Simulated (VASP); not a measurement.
# WS2 in VASP: single point with PBEsol+D3(BJ)

Aim: the single point of WS2 with PBEsol+D3(BJ).

Program: VASP 6.6.1. These are calculated values, not measurements. Logs are shortened: lines on timing, memory, paths and dates and some standing lists are left out, and cuts for length are marked.

### Step 1. The cell of the first run

The cell holds a slab with vacuum, 3 atoms: a = 3.124 Å, b = 3.124 Å, c = 24.970 Å, α = 90.00°, β = 90.00°, γ = 120.00°.

### Step 2. Single point, PBEsol+D3(BJ)

File INCAR:

```
SYSTEM = WS2
ALGO = Normal ; DIPOL = 0.5 0.5 0.611
EDIFF = 1E-6 ; ENCUT = 400
GGA = PS ; GGA_COMPAT = .FALSE.
IDIPOL = 3 ; ISIF = 2
ISMEAR = 0 ; IVDW = 12
LASPH = .TRUE. ; LCHARG = .FALSE.
LDIPOL = .TRUE. ; LREAL = .FALSE.
LWAVE = .FALSE. ; NBANDS = 20
NELM = 120 ; NELMDL = -8
PREC = Accurate ; SIGMA = 0.04
```

File KPOINTS:

```
k-points
0
G
  12 12 1
  0 0 0
```

File POSCAR:

```
WS2
1.0
    3.1236332293      0.0000000000      0.0000000000
   -1.5618166147      2.7051457286      0.0000000000
    0.0000000000      0.0000000000     24.9702770678
S W
2 1
Direct
    0.3333333333      0.6666666667      0.5457999081
    0.3333333333      0.6666666667      0.6753351377
    0.6666666667      0.3333333333      0.6131099593
```

Potentials or basis: VASP PAW PBE potentials, release 64 (S, W_sv).

The run is started by

```bash
cat potpaw_PBE.64/S/POTCAR potpaw_PBE.64/W_sv/POTCAR > POTCAR
mpirun -np 1 vasp_std > vasp.out
```

OUTCAR:

```text
SYSTEM = WS2
   EDIFF = 1E-6
   ENCUT = 400
   GGA = PS
   ISIF = 2
   ISMEAR = 0
   IVDW = 12
   LASPH = .TRUE.
   LREAL = .FALSE.
   NELM = 120
   NELMDL = -8
   PREC = Accurate
 IVDW          = 12

 ion  position               nearest neighbor table
   1  0.333  0.667  0.546-   3 2.47   3 2.47   3 2.47
   2  0.333  0.667  0.675-   3 2.38   3 2.38   3 2.38
   3  0.667  0.333  0.613-   2 2.38   2 2.38   2 2.38   1 2.47   1 2.47   1 2.47

  LATTYP: Found a hexagonal cell.
 ALAT       =     3.1236332293
 C/A-ratio  =     7.9939849639

  Lattice vectors:

 A1 = (   3.1236332293,   0.0000000000,   0.0000000000)
 A2 = (  -1.5618166147,   2.7051457286,   0.0000000000)
 A3 = (   0.0000000000,   0.0000000000,  24.9702770678)

Analysis of symmetry for initial positions (statically):
=====================================================================
 Subroutine PRICEL returns:
 Original cell was already a primitive cell.

 Routine SETGRP: Setting up the symmetry group for a
 hexagonal supercell.

 Subroutine GETGRP returns: Found  6 space group operations
 (whereof  6 operations were pure point group operations)
 out of a pool of 24 trial point group operations.

The static configuration has the point symmetry C_3v.

Analysis of symmetry for dynamics (positions and initial velocities):
=====================================================================
 Subroutine PRICEL returns:
 Original cell was already a primitive cell.

 Routine SETGRP: Setting up the symmetry group for a
 hexagonal supercell.

 Subroutine GETGRP returns: Found  6 space group operations
 (whereof  6 operations were pure point group operations)
 out of a pool of 24 trial point group operations.

The dynamic configuration has the point symmetry C_3v.

 Subroutine INISYM returns: Found  6 space group operations
 (whereof  6 operations are pure point group operations),
 and found     1 'primitive' translations

----------------------------------------------------------------------------------------

                                     Primitive cell

  volume of cell :     210.9959

  direct lattice vectors                    reciprocal lattice vectors
     3.123633229  0.000000000  0.000000000     0.320140019  0.184832926  0.000000000
    -1.561816615  2.705145729  0.000000000     0.000000000  0.369665852  0.000000000
     0.000000000  0.000000000 24.970277068     0.000000000  0.000000000  0.040047613

  length of vectors
     3.123633229  3.123633229 24.970277068     0.369665852  0.369665852  0.040047613

  position of ions in fractional coordinates (direct lattice)
     0.333333333  0.666666667  0.545799908
     0.333333333  0.666666667  0.675335138
     0.666666667  0.333333333  0.613109959

  ion indices of the primitive-cell ions
   primitive index   ion index
                 1           1
                 2           2
                 3           3

----------------------------------------------------------------------------------------

 KPOINTS: k-points

Automatic generation of k-mesh.
 Grid dimensions read from file:
 generate k-points for:   12   12    1

 Generating k-lattice:

  Cartesian coordinates                     Fractional coordinates (reciprocal lattice)
     0.026678335  0.015402744  0.000000000     0.083333333  0.000000000  0.000000000
     0.000000000  0.030805488  0.000000000     0.000000000  0.083333333  0.000000000
     0.000000000  0.000000000  0.040047613     0.000000000  0.000000000  1.000000000

  Length of vectors
     0.030805488  0.030805488  0.040047613

  Shift w.r.t. Gamma in fractional coordinates (k-lattice)
     0.000000000  0.000000000  0.000000000

 Subroutine IBZKPT returns following result:
 ===========================================

 Found     19 irreducible k-points:

 Following reciprocal coordinates:
            Coordinates               Weight
  0.000000  0.000000  0.000000      1.000000
  0.083333  0.000000  0.000000      6.000000
  0.166667  0.000000  0.000000      6.000000
  0.250000  0.000000  0.000000      6.000000
  0.333333  0.000000  0.000000      6.000000
  0.416667 -0.000000  0.000000      6.000000
[... 11 lines left out ...]
  0.333333  0.250000  0.000000     12.000000
  0.333333  0.333333  0.000000      2.000000
   k-points           NKPTS =     19   k-points in BZ     NKDIM =     19   number of bands    NBANDS=     20
   number of dos      NEDOS =    301   number of ions     NIONS =      3
   total plane-waves  NPLWV =  67200
   dimension x,y,z NGX =    20 NGY =   20 NGZ =  168
   dimension x,y,z NGXF=    40 NGYF=   40 NGZF=  336
   ions per type =               2   1
   NGX,Y,Z   is equivalent  to a cutoff of  10.64, 10.64, 11.19 a.u.
   NGXF,Y,Z  is equivalent  to a cutoff of  21.29, 21.29, 22.37 a.u.
 SYSTEM =  WS2
   PREC   = accura    normal or accurate (medium, high low for compatibility)
   ISTART =      0    job   : 0-new  1-cont  2-samecut
   ICHARG =      2    charge: 1-file 2-atom 10-const
   ISPIN  =      1    spin polarized calculation?
   LNONCOLLINEAR =      F non collinear calculations
   LSORBIT =      F    spin-orbit coupling
   LASPH  =      T    aspherical Exc in radial PAW
   ENCUT  =  400.0 eV  29.40 Ry    5.42 a.u.   5.09  5.09 40.72*2*pi/ulx,y,z
   NELM   =    120;   NELMIN=  2; NELMDL= -8     # of ELM steps
   EDIFF  = 0.1E-05   stopping-criterion for ELM
   LREAL  =      F    real-space projection
   EDIFFG = 0.1E-04   stopping-criterion for IOM
   NSW    =      0    number of steps for IOM
   IBRION =     -1    ionic relax: 0-MD 1-quasi-New 2-CG
   NFREE  =      0    steps in history (QN), initial steepest desc. (CG)
   ISIF   =      2    stress and relaxation
   ISYM   =      2    0-nonsym 1-usesym 2-fastsym
   POTIM  = 0.5000    time-step for ionic-motion
   TEBEG  =    0.0;   TEEND  =   0.0 temperature during run
   PSTRESS=    0.0 pullay stress
   NELECT =      26.0000    total number of electrons
   NUPDOWN=      -1.0000    fix difference up-down
   EMIN   =  10.00;   EMAX   =-10.00  energy-range for DOS
   EFERMI =   0.00;   METHOD = LEGACY
   ISMEAR =     0;   SIGMA  =   0.04  broadening in eV -4-tet -1-fermi 0-gaus
   EFERMI_NEDOS =   21; number of points for ismear=-14 and -15
   IALGO  =     38    algorithm
   IMIX   =      4    mixing-type and parameters
     AMIX     =   0.40;   BMIX     =  1.00
     AMIX_MAG =   1.60;   BMIX_MAG =  1.00
  volume/ion in A,a.u.               =      70.33       474.62
  Fermi-wavevector in a.u.,A,eV,Ry     =   0.814657  1.539478  9.029716  0.663665
  Thomas-Fermi vector in A             =   1.924603
   LORBIT       =      0    0 simple, 1 ext, 2 COOP (PROOUT), +10 PAW based schemes
   GGA     = PS    functional components
   LHFCALC =     F    Hartree Fock is set to
   AEXX    =    0.0000 exact exchange contribution
   IVDW    =    12    specifies the selected vdW correction
   LEPSILON=     F    determine dielectric tensor
   LRPA    =     F    only Hartree local field effects (RPA)
 non-spin polarized calculation
 Gauss-broadening in eV      SIGMA  =   0.04
  energy-cutoff  :      400.00
  volume of cell :      211.00
 maximum number of plane-waves:      3869
   NGX = 11   NGY = 11   NGZ = 81

 dipolmoment           0.000000      0.000000     -0.005316 electrons x Angstroem

 number of electron      26.0000002 magnetization

 dipolmoment           0.000000      0.000000      0.002362 electrons x Angstroem

 Free energy of the ion-electron system (eV)
  ---------------------------------------------------
  ext. energy  EPLUGINS =         0.00000000
  ---------------------------------------------------
  free energy    TOTEN  =       -25.14650474 eV

  energy without entropy =      -25.14650474  energy(sigma->0) =      -25.14650474

 E-fermi :  -2.0991     XC(G=0):  -3.1935

 val. band max:       -2.5137433251   @ k =   0.3333   0.3333   0.0000
 cond. band min:      -0.7259684845   @ k =   0.1667   0.1667   0.0000
 fundamental gap:      1.7877748406
 Fermi energy:        -2.0990991423

 k-point     1 :       0.0000    0.0000    0.0000
  band No.  band energies     occupation
      1     -76.4471      2.00000
      2     -40.7233      2.00000
      3     -40.4932      2.00000
      4     -40.4932      2.00000
      5     -17.3303      2.00000
      6     -15.7891      2.00000
[... 12 lines left out ...]
     19       2.8413      0.00000
     20       3.1535      0.00000

 k-point     2 :       0.0833    0.0000    0.0000
  band No.  band energies     occupation
      1     -76.4456      2.00000
      2     -40.7184      2.00000
      3     -40.5207      2.00000
      4     -40.4996      2.00000
      5     -17.2088      2.00000
      6     -15.7369      2.00000
[... 12 lines left out ...]
     19       2.9893      0.00000
     20       3.3887      0.00000

 k-point     3 :       0.1667    0.0000    0.0000
  band No.  band energies     occupation
      1     -76.4416      2.00000
      2     -40.7051      2.00000
      3     -40.5951      2.00000
      4     -40.5170      2.00000
      5     -16.8621      2.00000
      6     -15.5877      2.00000
[... 12 lines left out ...]
     19       3.4104      0.00000
     20       3.8522      0.00000

 k-point     4 :       0.2500    0.0000    0.0000
  band No.  band energies     occupation
      1     -76.4361      2.00000
      2     -40.6968      2.00000
      3     -40.6853      2.00000
      4     -40.5406      2.00000
      5     -16.3452      2.00000
      6     -15.3638      2.00000
[... 314 lines left out ...]
 k-point    18 :       0.3333    0.2500    0.0000
  band No.  band energies     occupation
      1     -76.4233      2.00000
      2     -40.8222      2.00000
      3     -40.7041      2.00000
      4     -40.6430      2.00000
      5     -14.8976      2.00000
      6     -14.5545      2.00000
[... 12 lines left out ...]
     19       5.2849      0.00000
     20       6.6397      0.00000

 k-point    19 :       0.3333    0.3333    0.0000
  band No.  band energies     occupation
      1     -76.4225      2.00000
      2     -40.7888      2.00000
      3     -40.7542      2.00000
      4     -40.6405      2.00000
      5     -14.8212      2.00000
      6     -14.4720      2.00000
[... 12 lines left out ...]
     19       4.7513      0.00000
     20       6.8288      0.00000

------------------------ aborting loop because EDIFF is reached ----------------------------------------

 vacuum level on the upper side and lower side of the slab       (xc-potential included)         0.016        -0.033

 Edisp (eV)   -0.75207

 E8    (eV) :    -0.5069

  FORCE on cell =-STRESS in cart. coord.  units (eV):
  Direction    XX          YY          ZZ          XY          YZ          ZX
  --------------------------------------------------------------------------------------
  -------------------------------------------------------------------------------------
  Total      -0.81832    -0.81832    -2.66663     0.00000     0.00000     0.00000
  in kB      -6.21384    -6.21384   -20.24880     0.00000     0.00000     0.00000
  external pressure =      -10.89 kB  Pullay stress =        0.00 kB

 VOLUME and BASIS-vectors are now :
 -----------------------------------------------------------------------------
  energy-cutoff  :      400.00
  volume of cell :      211.00
      direct lattice vectors                 reciprocal lattice vectors
     3.123633229  0.000000000  0.000000000     0.320140019  0.184832926  0.000000000
    -1.561816615  2.705145729  0.000000000     0.000000000  0.369665852  0.000000000
     0.000000000  0.000000000 24.970277068     0.000000000  0.000000000  0.040047613

 POSITION                                       TOTAL-FORCE (eV/Angst)
 -----------------------------------------------------------------------------------
     -0.00000      1.80343     13.62877        -0.000000      0.000000      1.756041
     -0.00000      1.80343     16.86331         0.000000     -0.000000      0.201483
      1.56182      0.90172     15.30953        -0.000000      0.000000     -1.957524
 -----------------------------------------------------------------------------------
    total drift:                               -0.000000      0.000000     -0.000181

  FREE ENERGIE OF THE ION-ELECTRON SYSTEM (eV)
  ---------------------------------------------------
  free  energy   TOTEN  =       -25.8985723706 eV

  energy  without entropy=      -25.8985723706  energy(sigma->0) =      -25.89857237

 vacuum level on the upper side and lower side of the slab         3.142         3.091
```

It took 58 s on 1 thread of AMD EPYC 7R13 (Zen 3), shared host; peak memory 0.23 GiB.

Results:

```yaml
Free_energy: -25.8986 eV
Largest_force: 1.958 eV/Å
Band_gap_on_the_k_mesh: 1.79 eV (least direct gap 2.15 eV)
Dispersion_energy_per_atom: -0.251 eV
```

Forces on the atoms (eV/Å):
```
S    0.000  0.000  1.756
S    0.000  0.000  0.201
W    0.000  0.000 -1.958
```

Caveat: the PAW data sets were made with another functional, which shifts forces and pressure a little; spin-orbit coupling is left out, which moves the levels of the heavy elements.
